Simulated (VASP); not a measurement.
# ZnCdO2 (P3m1) in VASP: vibrations by perturbation theory with LDA

Aim: the vibrations by perturbation theory of ZnCdO2 with LDA.

All numbers are computed with VASP 6.6.1; they aren't measurements. Logs are shortened: lines on timing, memory, paths and dates and some standing lists are left out, and cuts for length are marked.

### Step 1. The cell of the first run

The structure is trigonal, space group P3m1 (No. 156). Conventional cell: a = 3.446 Å, b = 3.446 Å, c = 5.705 Å, α = 90.00°, β = 90.00°, γ = 120.00°. Zn (site symmetry 3m) has 4 O at 1.98 to 2.07 Å within 2.6 Å. Within 2.9 Å of Cd (site symmetry 3m) lie 4 O at 2.19 to 2.24 Å. Within 2.7 Å of O (site symmetry 3m) lie 3 Zn at 2.07 Å and 1 Cd at 2.24 Å. Within 2.6 Å of O (site symmetry 3m) lie 1 Zn at 1.98 Å and 3 Cd at 2.19 Å.

### Step 2. Vibrations by perturbation theory, LDA

The input, INCAR:

```
  PREC = Accurate
  ENCUT = 600
  EDIFF = 1E-8
  ISMEAR = 0
  SIGMA = 0.01
  LREAL = F
  LASPH = T
  NELM = 120
  ALGO = Normal
  ISIF = 2
  LWAVE = F
  LCHARG = F
  GGA = CA
  IBRION = 8
  NSW = 1
  GGA_COMPAT = F
```

The input, KPOINTS:

```
Automatic mesh
0
Gamma
  6 6 4
```

The input, POSCAR:

```
ZnCdO2
1.0
    3.4464314200      0.0000000000      0.0000000000
   -1.7232157100      2.9846971700      0.0000000000
    0.0000000000      0.0000000000      5.7052660000
Zn Cd O
1 1 2
Direct
    0.0000000000      0.0000000000      0.9969370000
    0.6666666700      0.3333333300      0.4904410000
    0.6666666700      0.3333333300      0.0979910000
    0.0000000000      0.0000000000      0.6506320000
```

Potentials or basis: VASP PAW LDA potentials, release 64 (Zn, Cd, O).

Launch:

```
cat potpaw_LDA.64/Zn/POTCAR potpaw_LDA.64/Cd/POTCAR potpaw_LDA.64/O/POTCAR > POTCAR
mpirun -np 1 vasp_std > vasp.out
```

OUTCAR:

```text
PREC = Accurate
   ENCUT = 600
   EDIFF = 1E-8
   ISMEAR = 0
   LREAL = F
   LASPH = T
   NELM = 120
   ISIF = 2
   GGA = CA
   IBRION = 8
   NSW = 1

 ion  position               nearest neighbor table
   1  0.000  0.000  0.997-   4 1.98   3 2.07   3 2.07   3 2.07
   2  0.667  0.333  0.490-   4 2.19   4 2.19   4 2.19   3 2.24
   3  0.667  0.333  0.098-   1 2.07   1 2.07   1 2.07   2 2.24
   4  0.000  0.000  0.651-   1 1.98   2 2.19   2 2.19   2 2.19

  LATTYP: Found a hexagonal cell.
 ALAT       =     3.4464314200
 C/A-ratio  =     1.6554126007

  Lattice vectors:

 A1 = (   3.4464314200,   0.0000000000,   0.0000000000)
 A2 = (  -1.7232157100,   2.9846971700,   0.0000000000)
 A3 = (   0.0000000000,   0.0000000000,   5.7052660000)

Analysis of symmetry for initial positions (statically):
=====================================================================
 Subroutine PRICEL returns:
 Original cell was already a primitive cell.

 Routine SETGRP: Setting up the symmetry group for a
 hexagonal supercell.

 Subroutine GETGRP returns: Found  6 space group operations
 (whereof  6 operations were pure point group operations)
 out of a pool of 24 trial point group operations.

The static configuration has the point symmetry C_3v.

Analysis of symmetry for dynamics (positions and initial velocities):
=====================================================================
 Subroutine PRICEL returns:
 Original cell was already a primitive cell.

 Routine SETGRP: Setting up the symmetry group for a
 hexagonal supercell.

 Subroutine GETGRP returns: Found  6 space group operations
 (whereof  6 operations were pure point group operations)
 out of a pool of 24 trial point group operations.

The dynamic configuration has the point symmetry C_3v.

 Subroutine INISYM returns: Found  6 space group operations
 (whereof  6 operations are pure point group operations),
 and found     1 'primitive' translations

----------------------------------------------------------------------------------------

                                     Primitive cell

  volume of cell :      58.6875

  direct lattice vectors                    reciprocal lattice vectors
     3.446431420  0.000000000  0.000000000     0.290155201  0.167521183  0.000000000
    -1.723215710  2.984697170  0.000000000     0.000000000  0.335042365  0.000000000
     0.000000000  0.000000000  5.705266000     0.000000000  0.000000000  0.175276665

  length of vectors
     3.446431420  3.446431427  5.705266000     0.335042366  0.335042365  0.175276665

  position of ions in fractional coordinates (direct lattice)
     0.000000000  0.000000000  0.996937000
     0.666666670  0.333333330  0.490441000
     0.666666670  0.333333330  0.097991000
     0.000000000  0.000000000  0.650632000

  ion indices of the primitive-cell ions
   primitive index   ion index
                 1           1
                 2           2
                 3           3
                 4           4

----------------------------------------------------------------------------------------

 KPOINTS: Automatic mesh

Automatic generation of k-mesh.
 Grid dimensions read from file:
 generate k-points for:    6    6    4

 Generating k-lattice:

  Cartesian coordinates                     Fractional coordinates (reciprocal lattice)
     0.048359200  0.027920197  0.000000000     0.166666667 -0.000000000  0.000000000
     0.000000000  0.055840394  0.000000000     0.000000000  0.166666667  0.000000000
     0.000000000  0.000000000  0.043819166     0.000000000  0.000000000  0.250000000

  Length of vectors
     0.055840394  0.055840394  0.043819166

  Shift w.r.t. Gamma in fractional coordinates (k-lattice)
     0.000000000  0.000000000  0.000000000

[... 63 lines left out ...]
   EFERMI =   0.00;   METHOD = LEGACY
   ISMEAR =     0;   SIGMA  =   0.01  broadening in eV -4-tet -1-fermi 0-gaus
   EFERMI_NEDOS =   21; number of points for ismear=-14 and -15
   IALGO  =     38    algorithm
   IMIX   =      4    mixing-type and parameters
     AMIX     =   0.40;   BMIX     =  1.00
     AMIX_MAG =   1.60;   BMIX_MAG =  1.00
  volume/ion in A,a.u.               =      14.67        99.01
  Fermi-wavevector in a.u.,A,eV,Ry     =   1.391000  2.628608 26.325646  1.934880
  Thomas-Fermi vector in A             =   2.514881
   LORBIT       =      0    0 simple, 1 ext, 2 COOP (PROOUT), +10 PAW based schemes
   GGA     = CA    functional components
   LHFCALC =     F    Hartree Fock is set to
   AEXX    =    0.0000 exact exchange contribution
   IVDW    =     0    specifies the selected vdW correction
   LEPSILON=     F    determine dielectric tensor
   LRPA    =     F    only Hartree local field effects (RPA)
 non-spin polarized calculation
 Gauss-broadening in eV      SIGMA  =   0.01
  energy-cutoff  :      600.00
  volume of cell :       58.69
 maximum number of plane-waves:      1988
   NGX = 13   NGY = 13   NGZ = 23

--------------------------------------- Ionic step        1  -------------------------------------------

 number of electron      35.9999988 magnetization

 Free energy of the ion-electron system (eV)
  ---------------------------------------------------
  ext. energy  EPLUGINS =         0.00000000
  ---------------------------------------------------
  free energy    TOTEN  =       -19.40707611 eV

  energy without entropy =      -19.40699775  energy(sigma->0) =      -19.40703693

 E-fermi :   0.1069     XC(G=0): -10.8497

 val. band max:        0.1068842808   @ k =   0.0000   0.0000   0.0000
 cond. band min:       0.1068843364   @ k =   0.0000   0.0000   0.0000
 fundamental gap:      0.0000000556
 Fermi energy:         0.1068843085

 k-point     1 :       0.0000    0.0000    0.0000
  band No.  band energies     occupation
      1     -16.7504      2.00000
      2     -16.2516      2.00000
      3      -6.7910      2.00000
      4      -6.7910      2.00000
      5      -6.6767      2.00000
      6      -6.0597      2.00000
[... 589 lines left out ...]
     21       6.6978      0.00000
     22       7.4929      0.00000

------------------------ aborting loop because EDIFF is reached ----------------------------------------

  FORCE on cell =-STRESS in cart. coord.  units (eV):
  Direction    XX          YY          ZZ          XY          YZ          ZX
  --------------------------------------------------------------------------------------
  -------------------------------------------------------------------------------------
  Total       -3.5087197     -3.5087197     -3.7812484      0.0000000      0.0000000      0.0000000
  in kB      -95.7885153    -95.7885158   -103.2285861      0.0000000      0.0000000      0.0000000
  external PRESSURE =     -98.2685391 kB  Pullay stress =       0.0000000 kB

 VOLUME and BASIS-vectors are now :
 -----------------------------------------------------------------------------
  energy-cutoff  :      600.00
  volume of cell :       58.69
      direct lattice vectors                 reciprocal lattice vectors
     3.446431420  0.000000000  0.000000000     0.290155201  0.167521183  0.000000000
    -1.723215710  2.984697170  0.000000000     0.000000000  0.335042365  0.000000000
     0.000000000  0.000000000  5.705266000     0.000000000  0.000000000  0.175276665

 POSITION                                       TOTAL-FORCE (eV/Angst)
 -----------------------------------------------------------------------------------
      0.00000      0.00000      5.68779         0.000000     -0.000000     -0.172162
      1.72322      0.99490      2.79810         0.000000      0.000000      0.117222
      1.72322      0.99490      0.55906        -0.000000     -0.000000      0.041678
      0.00000      0.00000      3.71203         0.000000     -0.000000      0.013262
 -----------------------------------------------------------------------------------
    total drift:                               -0.000025      0.000015     -0.000230

  FREE ENERGIE OF THE ION-ELECTRON SYSTEM (eV)
  ---------------------------------------------------
  free  energy   TOTEN  =       -19.4070761069 eV

  energy  without entropy=      -19.4069977473  energy(sigma->0) =      -19.40703693

[... ionic steps 2 to 12 ...]

--------------------------------------- Ionic step       13  -------------------------------------------

------------------------ aborting loop because EDIFF is reached ----------------------------------------

[... ionic steps 14 to 14 ...]

--------------------------------------- Ionic step       15  -------------------------------------------

 Free energy of the ion-electron system (eV)
  ---------------------------------------------------
  ---------------------------------------------------
  free energy    TOTEN  =        -0.36955906 eV

  energy without entropy =       -0.36955906

------------------------ aborting loop because EDIFF is reached ----------------------------------------

 INTERNAL STRAIN TENSOR  FOR ION    4  DIRECTION 3   (eV/Angst):
 -----------------------------------------------------------------------------
    -5.67267  0.00000  0.00000
     0.00000 -5.67267 -0.00000
    -0.00000  0.00000  6.47540

 INTERNAL STRAIN TENSOR FOR ION    4 for displacements in x,y,z  (eV/Angst):
          X           Y           Z          XY          YZ          ZX
  --------------------------------------------------------------------------------
  x     0.00000     0.00000     0.00000     7.00200     0.00000    -3.86050
  y     7.00200    -7.00200     0.00000     0.00000    -4.55679     0.00000
  z    -5.67267    -5.67267     6.47540     0.00000     0.00000     0.00000

 SECOND DERIVATIVES (NOT SYMMETRIZED)
 ------------------------------------
               1X          1Y          1Z          2X          2Y          2Z          3X          3Y          3Z          4X          4Y          4Z
  1X    -3.345117    0.000000    0.000000    0.148986    0.000000    0.000000    2.883175    0.000000    0.000000    0.312956    0.000000    0.000000
  1Y     0.000000   -3.345117    0.000000    0.000000    0.148986    0.000000    0.000000    2.883175    0.000000   -0.000000    0.312956    0.000000
  1Z    -0.000000    0.000000  -10.105889    0.000000    0.000000    3.934290    0.000000    0.000000    1.517018    0.000000   -0.000000    4.654581
  2X     0.172234    0.000000    0.000000   -5.806195    0.000000    0.000000    0.039258    0.000000    0.000000    5.594703   -0.000000    0.000000
  2Y     0.000000    0.172234    0.000000    0.000000   -5.806195    0.000000    0.000000    0.039258    0.000000    0.000000    5.594703    0.000000
  2Z     0.000000    0.000000    3.918402    0.000000   -0.000000   -9.265185    0.000000   -0.000000    2.739141    0.000000    0.000000    2.607642
  3X     2.910072    0.000000    0.000000    0.047321    0.000000    0.000000   -3.693672    0.000000    0.000000    0.736279    0.000000    0.000000
  3Y     0.000000    2.910072    0.000000    0.000000    0.047321    0.000000    0.000000   -3.693672    0.000000    0.000000    0.736279    0.000000
  3Z     0.000000   -0.000000    1.501781    0.000000   -0.000000    2.742651    0.000000    0.000000   -7.941535    0.000000   -0.000000    3.697102
  4X     0.334179    0.000000    0.000000    5.594890   -0.000000    0.000000    0.725834    0.000000    0.000000   -6.654904    0.000000    0.000000
  4Y     0.000000    0.334179    0.000000    0.000000    5.594891    0.000000   -0.000000    0.725834    0.000000    0.000000   -6.654904    0.000000
  4Z     0.000000    0.000000    4.631144    0.000000    0.000000    2.591165    0.000000    0.000000    3.686452    0.000000    0.000000  -10.908761

 Eigenvectors and eigenvalues of the dynamical matrix
 ----------------------------------------------------

   1 f  =   14.419864 THz    90.602677 2PiTHz  480.994887 cm-1    59.635739 meV
             X         Y         Z           dx          dy          dz
      0.000000  0.000000  5.687791     0.000000   -0.000000   -0.136859
      1.723216  0.994899  2.798096     0.000000   -0.000000   -0.014580
      1.723216  0.994899  0.559065     0.000000   -0.000000   -0.525772
      0.000000  0.000000  3.712029    -0.000000    0.000000    0.839417
[... 71 lines left out ...]
  12 f/i=    0.022545 THz     0.141653 2PiTHz    0.752010 cm-1     0.093237 meV
             X         Y         Z           dx          dy          dz
      0.000000  0.000000  5.687791     0.003336   -0.564469    0.000000
      1.723216  0.994899  2.798096     0.004300   -0.727586    0.000000
      1.723216  0.994899  0.559065     0.001634   -0.276556    0.000000
      0.000000  0.000000  3.712029     0.001623   -0.274727    0.000000

--------------------------------------------------------------------------------------------------------

 ELASTIC MODULI CONTR FROM IONIC RELAXATION (kBar)
 Direction    XX          YY          ZZ          XY          YZ          ZX
 --------------------------------------------------------------------------------
 XX        -378.8569     46.2458    169.4818      0.0000    119.1320      0.0000
 YY          46.2458   -378.8569    169.4818     -0.0000   -119.1320     -0.0000
 ZZ         169.4818    169.4818   -391.4040     -0.0000     -0.0000     -0.0000
 XY           0.0000     -0.0000     -0.0000   -212.5513      0.0000     99.8773
 YZ         119.1320   -119.1320     -0.0000      0.0000   -157.9460     -0.0000
 ZX           0.0000     -0.0000     -0.0000     99.8773     -0.0000   -134.5629
 --------------------------------------------------------------------------------
```

Run time: 7 min. Hardware: 1 thread of Oxide Virtual Turin-like, shared host; peak memory 0.43 GiB.

What came out:

- Highest phonon frequency at Γ, LO-TO splitting left out: 481 cm⁻¹

Phonon frequencies in cm⁻¹ (negative: imaginary):
```csv
q point,frequencies
"(0.000, 0.000, 0.000)",-1 -1 0 76 76 207 267 267 332 356 356 481
```

Caveat: the cell stands under pressure or tension, which shifts response properties.
